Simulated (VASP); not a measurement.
# Tb4WO (R-3m) in VASP: notebook

Tb4WO is run at these levels: PBE; tasks: single point.

All numbers are computed with VASP 6.6.1; they aren't measurements. Logs are shortened: lines on timing, memory, paths and dates and some standing lists are left out, and cuts for length are marked.

**1. The cell of the first run**

Symmetry: R-3m, No. 166, trigonal system. Conventional cell: a = 5.304 Å, b = 5.304 Å, c = 17.037 Å, α = 90.00°, β = 90.00°, γ = 120.00°. Tb (site symmetry 3m) has 1 O at 2.12 Å within 2.8 Å. Tb (site symmetry 3m) has 1 W at 2.98 Å and 3 O at 3.07 Å and 10 Tb at 3.07 to 3.80 Å within 3.9 Å. W (site symmetry -3m) has 8 Tb at 2.98 to 3.15 Å within 3.9 Å. O (site symmetry -3m) has 2 Tb at 2.12 Å within 2.8 Å.

The cell was generated, and may not be a known phase.

**2. Single point, PBE**

Contents of INCAR:

```
SYSTEM = Tb4WO
PREC = Accurate
ENCUT = 600
EDIFF = 1E-6
ISMEAR = 0
SIGMA = 0.1
LREAL = .FALSE.
LASPH = .TRUE.
NELM = 200
ALGO = Normal
ISIF = 2
LWAVE = .FALSE.
LCHARG = .TRUE.
GGA = PE
LELF = .TRUE.
LVHAR = .TRUE.
NBANDS = 37
GGA_COMPAT = .FALSE.
LMAXMIX = 6
```

Contents of KPOINTS:

```
Automatic mesh
0
G
  6 6 6
  0 0 0
```

Contents of POSCAR:

```
Tb4WO
1.0
    2.6519923838      1.5311285167      5.6789808876
   -2.6519923838      1.5311285167      5.6789808876
    0.0000000000     -3.0622570334      5.6789808876
Tb W O
4 1 1
Direct
    0.3756334865      0.3756334865      0.3756334865
    0.8253436264      0.8253436264      0.8253436264
    0.1746563736      0.1746563736      0.1746563736
    0.6243665135      0.6243665135      0.6243665135
    0.0000000000      0.0000000000      0.0000000000
    0.5000000000      0.5000000000      0.5000000000
```

Potentials or basis: VASP PAW PBE potentials, release 64 (Tb_3, W_sv, O), 4f in core.

Started as:

```console
> cat potpaw_PBE.64/Tb_3/POTCAR potpaw_PBE.64/W_sv/POTCAR potpaw_PBE.64/O/POTCAR > POTCAR
> mpirun -np 1 vasp_std > vasp.out
```

OUTCAR:

```text
SYSTEM = Tb4WO
   PREC = Accurate
   ENCUT = 600
   EDIFF = 1E-6
   ISMEAR = 0
   LREAL = .FALSE.
   LASPH = .TRUE.
   NELM = 200
   ISIF = 2
   GGA = PE

 ion  position               nearest neighbor table
   1  0.376  0.376  0.376-   6 2.12   5 3.15   5 3.15   5 3.15   4 3.38   4 3.38   4 3.38   3 3.42
                             2 3.65   2 3.65   2 3.65   3 3.80   3 3.80   3 3.80
   2  0.825  0.825  0.825-   5 2.98   3 3.07   3 3.07   3 3.07   4 3.42   1 3.65   1 3.65   1 3.65
                             4 3.80   4 3.80   4 3.80
   3  0.175  0.175  0.175-   5 2.98   2 3.07   2 3.07   2 3.07   1 3.42   4 3.65   4 3.65   4 3.65
                             1 3.80   1 3.80   1 3.80
   4  0.624  0.624  0.624-   6 2.12   5 3.15   5 3.15   5 3.15   1 3.38   1 3.38   1 3.38   2 3.42
                             3 3.65   3 3.65   3 3.65   2 3.80   2 3.80   2 3.80
   5  0.000  0.000  0.000-   2 2.98   3 2.98   4 3.15   4 3.15   1 3.15   1 3.15   4 3.15   1 3.15

   6  0.500  0.500  0.500-   1 2.12   4 2.12

  LATTYP: Found a trigonal (rhomboedric) cell.
 ALAT       =     6.4519951999
 COS(alpha) =     0.6621013401

  Lattice vectors:

 A1 = (   2.6519923838,   1.5311285167,   5.6789808876)
 A2 = (  -2.6519923838,   1.5311285167,   5.6789808876)
 A3 = (   0.0000000000,  -3.0622570334,   5.6789808876)

Analysis of symmetry for initial positions (statically):
=====================================================================
 Subroutine PRICEL returns:
 Original cell was already a primitive cell.

 Routine SETGRP: Setting up the symmetry group for a
 trigonal (rhombohedral) supercell.

 Subroutine GETGRP returns: Found 12 space group operations
 (whereof 12 operations were pure point group operations)
 out of a pool of 12 trial point group operations.

The static configuration has the point symmetry D_3d.

Analysis of symmetry for dynamics (positions and initial velocities):
=====================================================================
 Subroutine PRICEL returns:
 Original cell was already a primitive cell.

 Routine SETGRP: Setting up the symmetry group for a
 trigonal (rhombohedral) supercell.

 Subroutine GETGRP returns: Found 12 space group operations
 (whereof 12 operations were pure point group operations)
 out of a pool of 12 trial point group operations.

The dynamic configuration has the point symmetry D_3d.

 Subroutine INISYM returns: Found 12 space group operations
 (whereof 12 operations are pure point group operations),
 and found     1 'primitive' translations

----------------------------------------------------------------------------------------

                                     Primitive cell

  volume of cell :     138.3584

  direct lattice vectors                    reciprocal lattice vectors
     2.651992384  1.531128517  5.678980888     0.188537495  0.108852173  0.058695977
    -2.651992384  1.531128517  5.678980888    -0.188537495  0.108852173  0.058695977
     0.000000000 -3.062257033  5.678980888     0.000000000 -0.217704347  0.058695977

  length of vectors
     6.451995200  6.451995200  6.451995200     0.225478159  0.225478159  0.225478159

  position of ions in fractional coordinates (direct lattice)
     0.375633487  0.375633487  0.375633487
     0.825343626  0.825343626  0.825343626
     0.174656374  0.174656374  0.174656374
     0.624366514  0.624366514  0.624366514
     0.000000000  0.000000000  0.000000000
     0.500000000  0.500000000  0.500000000

  ion indices of the primitive-cell ions
   primitive index   ion index
                 1           1
                 2           2
                 3           3
                 4           4
                 5           5
                 6           6

----------------------------------------------------------------------------------------

 KPOINTS: Automatic mesh

Automatic generation of k-mesh.
 Grid dimensions read from file:
 generate k-points for:    6    6    6

 Generating k-lattice:

  Cartesian coordinates                     Fractional coordinates (reciprocal lattice)
     0.031422916  0.018142029  0.009782663     0.166666667  0.000000000  0.000000000
    -0.031422916  0.018142029  0.009782663     0.000000000  0.166666667  0.000000000
     0.000000000 -0.036284058  0.009782663     0.000000000  0.000000000  0.166666667

  Length of vectors
     0.037579693  0.037579693  0.037579693

  Shift w.r.t. Gamma in fractional coordinates (k-lattice)
     0.000000000  0.000000000  0.000000000

 Subroutine IBZKPT returns following result:
 ===========================================

 Found     32 irreducible k-points:

 Following reciprocal coordinates:
            Coordinates               Weight
  0.000000  0.000000  0.000000      1.000000
  0.166667  0.000000  0.000000      6.000000
  0.333333 -0.000000  0.000000      6.000000
  0.500000  0.000000  0.000000      3.000000
  0.166667  0.166667  0.000000      6.000000
  0.333333  0.166667  0.000000     12.000000
[... 16 lines left out ...]
  0.500000  0.500000  0.166667      6.000000
 -0.333333  0.500000  0.166667     12.000000
 [... further k-points ...]
   k-points           NKPTS =     32   k-points in BZ     NKDIM =     32   number of bands    NBANDS=     37
   number of dos      NEDOS =    301   number of ions     NIONS =      6
   total plane-waves  NPLWV = 157464
   dimension x,y,z NGX =    54 NGY =   54 NGZ =   54
   dimension x,y,z NGXF=   108 NGYF=  108 NGZF=  108
   ions per type =               4   1   1
   NGX,Y,Z   is equivalent  to a cutoff of  13.91, 13.91, 13.91 a.u.
   NGXF,Y,Z  is equivalent  to a cutoff of  27.83, 27.83, 27.83 a.u.
 SYSTEM =  Tb4WO
   PREC   = accura    normal or accurate (medium, high low for compatibility)
   ISTART =      0    job   : 0-new  1-cont  2-samecut
   ICHARG =      2    charge: 1-file 2-atom 10-const
   ISPIN  =      1    spin polarized calculation?
   LNONCOLLINEAR =      F non collinear calculations
   LSORBIT =      F    spin-orbit coupling
   LASPH  =      T    aspherical Exc in radial PAW
   ENCUT  =  600.0 eV  44.10 Ry    6.64 a.u.  12.89 12.89 12.89*2*pi/ulx,y,z
   NELM   =    200;   NELMIN=  2; NELMDL= -5     # of ELM steps
   EDIFF  = 0.1E-05   stopping-criterion for ELM
   LREAL  =      F    real-space projection
   EDIFFG = 0.1E-04   stopping-criterion for IOM
   NSW    =      0    number of steps for IOM
   IBRION =     -1    ionic relax: 0-MD 1-quasi-New 2-CG
   NFREE  =      0    steps in history (QN), initial steepest desc. (CG)
   ISIF   =      2    stress and relaxation
   ISYM   =      2    0-nonsym 1-usesym 2-fastsym
   POTIM  = 0.5000    time-step for ionic-motion
   TEBEG  =    0.0;   TEEND  =   0.0 temperature during run
   PSTRESS=    0.0 pullay stress
   NELECT =      56.0000    total number of electrons
   NUPDOWN=      -1.0000    fix difference up-down
   EMIN   =  10.00;   EMAX   =-10.00  energy-range for DOS
   EFERMI =   0.00;   METHOD = LEGACY
   ISMEAR =     0;   SIGMA  =   0.10  broadening in eV -4-tet -1-fermi 0-gaus
   EFERMI_NEDOS =   21; number of points for ismear=-14 and -15
   IALGO  =     38    algorithm
   IMIX   =      4    mixing-type and parameters
     AMIX     =   0.40;   BMIX     =  1.00
     AMIX_MAG =   1.60;   BMIX_MAG =  1.00
  volume/ion in A,a.u.               =      23.06       155.61
  Fermi-wavevector in a.u.,A,eV,Ry     =   1.210976  2.288413 19.952449  1.466464
  Thomas-Fermi vector in A             =   2.346506
   LORBIT       =      0    0 simple, 1 ext, 2 COOP (PROOUT), +10 PAW based schemes
   GGA     = PE    functional components
   LHFCALC =     F    Hartree Fock is set to
   AEXX    =    0.0000 exact exchange contribution
   IVDW    =     0    specifies the selected vdW correction
   LEPSILON=     F    determine dielectric tensor
   LRPA    =     F    only Hartree local field effects (RPA)
 non-spin polarized calculation
 Gauss-broadening in eV      SIGMA  =   0.10
  energy-cutoff  :      600.00
  volume of cell :      138.36
 maximum number of plane-waves:      4648
 NGX is ok and might be reduce to    54
   NGX = 25   NGY = 25   NGZ = 25

 number of electron      55.9999999 magnetization

 Free energy of the ion-electron system (eV)
  ---------------------------------------------------
  ext. energy  EPLUGINS =         0.00000000
  ---------------------------------------------------
  free energy    TOTEN  =       -38.08714107 eV

  energy without entropy =      -38.05025193  energy(sigma->0) =      -38.06869650

 E-fermi :   4.5645     XC(G=0): -10.7320

 val. band max:        4.5555167818   @ k =   0.1667   0.1667   0.1667
 cond. band min:       4.5652755059   @ k =   0.3333   0.3333   0.0000
 fundamental gap:      0.0097587241
 Fermi energy:         4.5644772097

 k-point     1 :       0.0000    0.0000    0.0000
  band No.  band energies     occupation
      1     -68.5333      2.00000
      2     -32.7684      2.00000
      3     -32.7684      2.00000
      4     -32.6599      2.00000
      5     -18.8034      2.00000
      6     -18.8034      2.00000
[... 29 lines left out ...]
     36       7.2875      0.00000
     37       7.2875      0.00000

 k-point     2 :       0.1667    0.0000    0.0000
  band No.  band energies     occupation
      1     -68.5333      2.00000
      2     -32.7686      2.00000
      3     -32.7682      2.00000
      4     -32.6599      2.00000
      5     -18.8269      2.00000
      6     -18.7740      2.00000
[... 29 lines left out ...]
     36       6.9686      0.00000
     37       7.3055      0.00000

 k-point     3 :       0.3333   -0.0000    0.0000
  band No.  band energies     occupation
      1     -68.5333      2.00000
      2     -32.7688      2.00000
      3     -32.7677      2.00000
      4     -32.6599      2.00000
      5     -18.8701      2.00000
      6     -18.7417      2.00000
[... 29 lines left out ...]
     36       7.2476      0.00000
     37       7.5544      0.00000

 k-point     4 :       0.5000    0.0000    0.0000
  band No.  band energies     occupation
      1     -68.5333      2.00000
      2     -32.7690      2.00000
      3     -32.7674      2.00000
      4     -32.6600      2.00000
      5     -18.8901      2.00000
      6     -18.7419      2.00000
[... 29 lines left out ...]
     36       7.5024      0.00000
     37       7.8380      0.00000
[... 683 lines left out ...]
      1     -68.5333      2.00000
      2     -32.7687      2.00000
      3     -32.7677      2.00000
      4     -32.6599      2.00000
      5     -18.9578      2.00000
      6     -18.6087      2.00000
[... 29 lines left out ...]
     36       7.2215      0.00000
     37       7.8116      0.00000

 k-point    23 :       0.5000    0.5000    0.1667
  band No.  band energies     occupation
      1     -68.5333      2.00000
      2     -32.7689      2.00000
      3     -32.7677      2.00000
      4     -32.6597      2.00000
      5     -18.8747      2.00000
      6     -18.7301      2.00000
[... 29 lines left out ...]
     36       7.2851      0.00000
     37       7.7810      0.00000

 k-point    24 :      -0.3333    0.5000    0.1667
  band No.  band energies     occupation
      1     -68.5333      2.00000
      2     -32.7687      2.00000
      3     -32.7677      2.00000
      4     -32.6598      2.00000
      5     -18.9554      2.00000
      6     -18.6099      2.00000
[... 29 lines left out ...]
     36       7.6023      0.00000
     37       7.7747      0.00000

 [... further k-points ...]
[... 5 lines left out ...]
  --------------------------------------------------------------------------------------
  -------------------------------------------------------------------------------------
  Total        1.9815780      1.9815780      0.4584069      0.0000000      0.0000000      0.0000000
  in kB       22.9464856     22.9464856      5.3083084      0.0000000      0.0000000      0.0000000
  external PRESSURE =      17.0670932 kB  Pullay stress =       0.0000000 kB

 VOLUME and BASIS-vectors are now :
 -----------------------------------------------------------------------------
  energy-cutoff  :      600.00
  volume of cell :      138.36
      direct lattice vectors                 reciprocal lattice vectors
     2.651992384  1.531128517  5.678980888     0.188537495  0.108852173  0.058695977
    -2.651992384  1.531128517  5.678980888    -0.188537495  0.108852173  0.058695977
     0.000000000 -3.062257033  5.678980888     0.000000000 -0.217704347  0.058695977

 POSITION                                       TOTAL-FORCE (eV/Angst)
 -----------------------------------------------------------------------------------
      0.00000      0.00000      6.39965         0.000000      0.000000     -0.092015
      0.00000      0.00000     14.06133         0.000000      0.000000     -0.051431
      0.00000      0.00000      2.97561         0.000000      0.000000      0.051431
      0.00000      0.00000     10.63730         0.000000     -0.000000      0.092015
      0.00000      0.00000      0.00000         0.000000      0.000000      0.000000
      0.00000      0.00000      8.51847        -0.000000      0.000000      0.000000
 -----------------------------------------------------------------------------------
    total drift:                               -0.000000     -0.000000      0.000000

  FREE ENERGIE OF THE ION-ELECTRON SYSTEM (eV)
  ---------------------------------------------------
  free  energy   TOTEN  =       -38.0871410703 eV

  energy  without entropy=      -38.0502519313  energy(sigma->0) =      -38.06869650
```

Run time: 3.3 min. Hardware: 1 thread of Intel Xeon 6975P-C (Granite Rapids), shared host; peak memory 0.49 GiB.

Results:

```
Free energy            : -38.0871 eV
Pressure               : 1.7 GPa
Largest force          : 0.092 eV/Å
Band gap on the k mesh : zero (bands 28 and 29 overlap by 0.48 eV)
```

Forces on the atoms (eV/Å):
```
Tb   0.000  0.000 -0.092
Tb   0.000  0.000 -0.051
Tb   0.000  0.000  0.051
Tb   0.000  0.000  0.092
W    0.000  0.000  0.000
O    0.000  0.000  0.000
```

Stress tensor (GPa, compression positive):
```
2.29 0.00 0.00
0.00 2.29 0.00
0.00 0.00 0.53
```

Caveat: spin-orbit coupling is left out, which moves the levels of the heavy elements; the 4f electrons are frozen in the core, so they carry no moment and show no levels; the run has no spin polarisation. With open d or f shells a metallic result of PBE can be an artefact of self-interaction; +U or a hybrid may open a gap.

**3. Single point, PBE**

This run uses another cell than the first one, of 24.15 Å³/atom.

Contents of INCAR:

```
PREC = Accurate
ENCUT = 600
EDIFF = 1E-6
ISMEAR = 0
SIGMA = 0.1
LREAL = F
LASPH = T
NELM = 200
ALGO = Normal
ISIF = 2
LWAVE = F
LCHARG = T
GGA = PE
LELF = T
LVHAR = T
NBANDS = 37
GGA_COMPAT = F
LMAXMIX = 6
```

Contents of KPOINTS:

```
Automatic mesh
0
Gamma
  6 6 6
```

Contents of POSCAR:

```
Tb4WO
1.0
    2.7435516916      1.5839903077      5.5564414831
   -2.7435516916      1.5839903077      5.5564414831
    0.0000000000     -3.1679806154      5.5564414831
Tb W O
4 1 1
Direct
    0.3745245123      0.3745245123      0.3745245123
    0.8327841468      0.8327841468      0.8327841468
    0.1672158532      0.1672158532      0.1672158532
    0.6254754877      0.6254754877      0.6254754877
    0.0000000000      0.0000000000      0.0000000000
    0.5000000000      0.5000000000      0.5000000000
```

Potentials or basis: VASP PAW PBE potentials, release 64 (Tb_3, W_sv, O), 4f in core.

Started as:

```console
> cat potpaw_PBE.64/Tb_3/POTCAR potpaw_PBE.64/W_sv/POTCAR potpaw_PBE.64/O/POTCAR > POTCAR
> mpirun -np 1 vasp_std > vasp.out
```

Run time: 10 min. Hardware: 1 thread of AMD EPYC 7R43 (Zen 3), shared host; peak memory 0.45 GiB.

Results (log left out):

| Property | Result |
| --- | --- |
| Free energy | -38.1623 eV |
| Pressure | 0.7 GPa |
| Largest force | 0.183 eV/Å |
| Band gap on the k mesh | zero (bands 28 and 29 overlap by 0.49 eV) |

Forces in eV/Å, atoms in the order of the input:
```
Tb   0.000  0.000 -0.183
Tb   0.000  0.000 -0.031
Tb   0.000  0.000  0.031
Tb   0.000  0.000  0.183
W    0.000  0.000  0.000
O    0.000  0.000  0.000
```

Stress tensor (GPa, compression positive):
```
0.34 0.00 0.00
0.00 0.34 0.00
0.00 0.00 1.44
```

Levels at points of the mesh, in eV from the Fermi level:
```tsv
k point	band 26	band 27	band 28	band 29	band 30	band 31
(0.00, 0.00, 0.00)	-0.60	-0.39	-0.13	-0.13	0.36	2.06
(0.50, 0.00, 0.00)	-0.46	-0.46	-0.33	-0.27	0.16	0.99
(0.50, 0.50, 0.00)	-0.51	-0.50	-0.34	0.51	0.58	1.07
(0.50, 0.50, 0.50)	-0.19	-0.19	-0.01	-0.01	0.47	1.50
```

Caveat: spin-orbit coupling is left out, which moves the levels of the heavy elements; the 4f electrons are frozen in the core, so they carry no moment and show no levels; the run has no spin polarisation. With open d or f shells a metallic result of PBE can be an artefact of self-interaction; +U or a hybrid may open a gap.

**4. Single point, PBE**

This run uses another cell than the first one, of 24.20 Å³/atom.

Contents of INCAR:

```
SYSTEM = Tb4WO
PREC = Accurate
ENCUT = 600
EDIFF = 1E-6
ISMEAR = 0
SIGMA = 0.1
LREAL = .False.
LASPH = .True.
NELM = 200
ALGO = Normal
ISIF = 2
LWAVE = .False.
LCHARG = .False.
GGA = PE
NBANDS = 37
GGA_COMPAT = .False.
LMAXMIX = 6
```

Contents of KPOINTS:

```
regular mesh
0
Gamma
  6 6 6
  0 0 0
```

Contents of POSCAR:

```
Tb4WO
1.0
    2.7454203936      1.5850692033      5.5618111630
   -2.7454203936      1.5850692033      5.5618111630
    0.0000000000     -3.1701384066      5.5618111630
Tb W O
4 1 1
Direct
    0.3745814036      0.3745814036      0.3745814036
    0.8328307696      0.8328307696      0.8328307696
    0.1671692304      0.1671692304      0.1671692304
    0.6254185964      0.6254185964      0.6254185964
    0.0000000000      0.0000000000      0.0000000000
    0.5000000000      0.5000000000      0.5000000000
```

Started as:

```console
> cat potpaw_PBE.64/Tb_3/POTCAR potpaw_PBE.64/W_sv/POTCAR potpaw_PBE.64/O/POTCAR > POTCAR
> mpirun -np 1 vasp_std > vasp.out
```

It took 8.5 min on 1 thread of AMD EPYC 7R43 (Zen 3), shared host; peak memory 0.46 GiB.

The run converged. Its results:

```yaml
Free_energy: -38.1635 eV
Pressure: 0.5 GPa
Largest_force: 0.174 eV/Å
Band_gap_on_the_k_mesh: zero (bands 28 and 29 overlap by 0.49 eV)
```

Forces on the atoms (eV/Å):
```
Tb   0.000  0.000 -0.174
Tb   0.000  0.000 -0.026
Tb   0.000  0.000  0.026
Tb   0.000  0.000  0.174
W    0.000  0.000  0.000
O    0.000  0.000  0.000
```

Stress tensor (GPa, compression positive):
```
0.22 0.00 0.00
0.00 0.22 0.00
0.00 0.00 1.17
```

Levels at points of the mesh, in eV from the Fermi level:
```csv
k point,band 26,band 27,band 28,band 29,band 30,band 31
"(0.00, 0.00, 0.00)",-0.60,-0.40,-0.13,-0.13,0.35,2.06
"(0.50, 0.00, 0.00)",-0.46,-0.46,-0.33,-0.27,0.16,0.99
"(0.50, 0.50, 0.00)",-0.52,-0.50,-0.34,0.51,0.58,1.08
"(0.50, 0.50, 0.50)",-0.19,-0.19,-0.01,-0.01,0.46,1.50
```

Caveat: spin-orbit coupling is left out, which moves the levels of the heavy elements; the 4f electrons are frozen in the core, so they carry no moment and show no levels; the run has no spin polarisation. With open d or f shells a metallic result of PBE can be an artefact of self-interaction; +U or a hybrid may open a gap.

**5. Summary**

| cell | gap on the mesh (eV) | pressure (GPa) | largest force (eV/Å) |
| --- | --- | --- | --- |
| a = 6.452 Å, angles 48.5°, 6 atoms, atomic positions A | none | 1.7 | 0.09 |
| a = 6.396 Å, angles 50.8°, 6 atoms, atomic positions B | none | 0.7 | 0.18 |
| a = 6.402 Å, angles 50.8°, 6 atoms, atomic positions C | none | 0.5 | 0.17 |

Alike in all rows: task single point; level PBE; potentials or basis VASP PAW PBE potentials, release 64 (Tb_3, W_sv, O), 4f in core; no spin polarisation; k mesh 6 × 6 × 6; cutoff (eV) 600; smearing gaussian 0.1 eV.

Caveats: spin-orbit coupling is left out, which moves the levels of the heavy elements; the 4f electrons are frozen in the core, so they carry no moment and show no levels; the run has no spin polarisation.

Absolute energies hang on the potentials; compare differences alone.
